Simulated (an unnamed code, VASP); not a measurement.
**GaBSb2: VASP beside the unnamed code**

File POSCAR:

```
GaBSb2
1.0
    3.9942036122      0.0000000000      0.0000000000
    0.0000000000      3.9942036122      0.0000000000
    0.0000000000      0.0000000000      5.8003750337
B Sb Ga
1 2 1
Direct
    0.0000000000      0.0000000000      0.0000000000
    0.0000000000      0.5000000000      0.2172915758
    0.5000000000      0.0000000000      0.7827084242
    0.5000000000      0.5000000000      0.5000000000
```

Contents of INCAR.step1:

```
ALGO = Normal
EDIFF = 1E-4
ENCUT = 520
GGA = PE
ISMEAR = -1
LASPH = T
LCHARG = F
LREAL = F
LWAVE = T
NBANDS = 21
NELM = 80
PREC = Accurate
SIGMA = 0.02
```

File INCAR.step2:

```
ALGO = Normal
EDIFF = 1E-6
ENCUT = 520
ISIF = 2
ISMEAR = -1
ISTART = 1
LASPH = T
LCHARG = F
LMIXTAU = T
LREAL = F
LWAVE = F
METAGGA = R2SCAN
NBANDS = 21
NELM = 80
PREC = Accurate
SIGMA = 0.02
```

Contents of KPOINTS:

```
k-points
0
Gamma
  6 6 4
```

Input for the unnamed code:

```yaml
crystal:
  lattice:
    - [3.9942036122, 0.0, 0.0]
    - [0.0, 3.9942036122, 0.0]
    - [0.0, 0.0, 5.8003750337]
  atoms:
    - { symbol: B, position: [0.0, 0.0, 0.0] }
    - { symbol: Sb, position: [0.0, 0.5, 0.2172915758] }
    - { symbol: Ga, position: [0.5, 0.5, 0.5] }
    - { symbol: Sb, position: [0.5, 0.0, 0.7827084242] }
kpoints:
  mp_grid: { grid: [6, 6, 4] }
hamiltonian:
  xc: r2scan
scf:
  occupations: { method: fermi_dirac, width: 0.02 }
  n_extra_bands: 5
output:
  forces: true
  stress: true
  eigenvalues: true
```

Alike in both runs: task single point; functional r2SCAN; k mesh 6 × 6 × 4; occupations fermi-dirac, width 0.02 eV; no spin polarisation.

```csv
,VASP,unnamed code
version,VASP 6.6.1,unnamed code
potentials or method,"VASP PAW PBE potentials, release 64 (B, Sb, Ga_d)","plane waves, PAW"
plane-wave cutoff (eV),520,500
valence electrons in the cell,26,46
```

```tsv
	VASP	unnamed code	unnamed code less VASP
pressure (GPa)	0.2	0.0	-0.19
rms of the force components (eV/Å)	0.007	0.000	-0.0065
```

VASP's potentials were made for PBE, not for r2SCAN. VASP's potentials hold 26 valence electrons a cell and the unnamed code's 46, so a difference there can come from the potentials and not from the codes.

Spin-orbit coupling is off throughout.

Run times:

- unnamed code: 8.2 s of wall time on 2 threads of an Arm Neoverse V2, started by `dft run input.yaml --threads 2 --pin off --max-ram 2764MiB --backend cpu --events-out ev --progress --plain --runs-dir out`.

Each time is that of a single run on a host shared with other jobs, which can slow it. A run may also have computed things that aren't shown. The unnamed code was a development build.
